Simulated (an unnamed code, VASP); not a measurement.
## ZnO: VASP beside the unnamed code

Contents of INCAR:

```
SYSTEM = ZnO
ALGO     = Normal         ! electronic algorithm
DIPOL    = 0.5 0.5 0.257
EDIFF    = 1E-6           ! SCF threshold, eV
ENCUT    = 520            ! plane-wave cutoff, eV
GGA      = PE             ! functional
GGA_COMPAT= .FALSE.      
IDIPOL   = 3            
ISIF     = 2              ! what is computed and relaxed
ISMEAR   = 0              ! smearing method
IVDW     = 12             ! dispersion correction
LASPH    = .TRUE.         ! aspherical terms in the spheres
LCHARG   = .TRUE.         ! write CHGCAR
LDIPOL   = .TRUE.       
LELF     = .TRUE.         ! ELF
LREAL    = .FALSE.        ! projectors in reciprocal space
LVACPOTAV= .TRUE.       
LVHAR    = .TRUE.       
LWAVE    = .FALSE.        ! write WAVECAR
NBANDS   = 16             ! bands
NELM     = 120            ! most SCF steps
NELMDL   = -8           
PREC     = Accurate       ! precision mode
SIGMA    = 0.05           ! smearing width, eV
```

The input KPOINTS:

```
k-points
0
G
  9 9 1
  0 0 0
```

POSCAR

```
ZnO
1.0
    3.2707358081      0.0000000000      0.0000000000
   -1.6353679041      2.8325402989      0.0000000000
    0.0000000000      0.0000000000     17.5000000000
Zn O
1 1
Direct
    0.3333333333      0.6666666667      0.2571428571
    0.6666666667      0.3333333333      0.2571428571
```

Input for the unnamed code:

```yaml
crystal:
  lattice:
    - [3.270735729, 0.0, 0.0]
    - [-1.6353678645, 2.8325402304, 0.0]
    - [0.0, 0.0, 17.5]
  atoms:
    - { symbol: Zn, position: [0.3333333333, 0.6666666667, 0.2571428571] }
    - { symbol: O, position: [0.6666666667, 0.3333333333, 0.2571428571] }
basis:
  ecutwfc: 420
kpoints:
  mp_grid: { grid: [9, 9, 1] }
hamiltonian:
  xc: pbe
  dispersion: d3bj
scf:
  occupations: { method: gaussian, width: 0.05 }
output:
  forces: true
  eigenvalues: true
efield:
  axis: 3
  dipole_correction: true
  ramp_width: 0.04
```

Alike in both runs: task single point; functional PBE; dispersion D3(BJ); k mesh 9 × 9 × 1; occupations gaussian, width 0.05 eV; no spin polarisation.

|  | VASP | unnamed code |
| --- | --- | --- |
| version | VASP 6.6.1 | unnamed code |
| potentials or method | VASP PAW PBE potentials, release 64 (Zn, O), cutoff 520 eV | scalar-relativistic, plane waves, PAW |
| valence electrons in the cell | 18 | 18 |

|  | VASP | unnamed code | unnamed code less VASP |
| --- | --- | --- | --- |
| gap on the k mesh at the Fermi level (eV) | 1.66 | 1.66 | -0.002 |
| least direct gap on the mesh (eV) | 1.66 | 1.66 | -0.002 |

How long it took:

- unnamed code: 0.83 s of wall time on 4 threads of an Arm Neoverse V2, started by `dft run input.yaml --threads 4 --pin off --max-ram 12288MiB --backend cpu --events-out ev --progress --plain --runs-dir out`.

Each run was timed once on a host shared with other jobs, which can slow it. A time includes anything else that the run computed. The unnamed code was a development build.
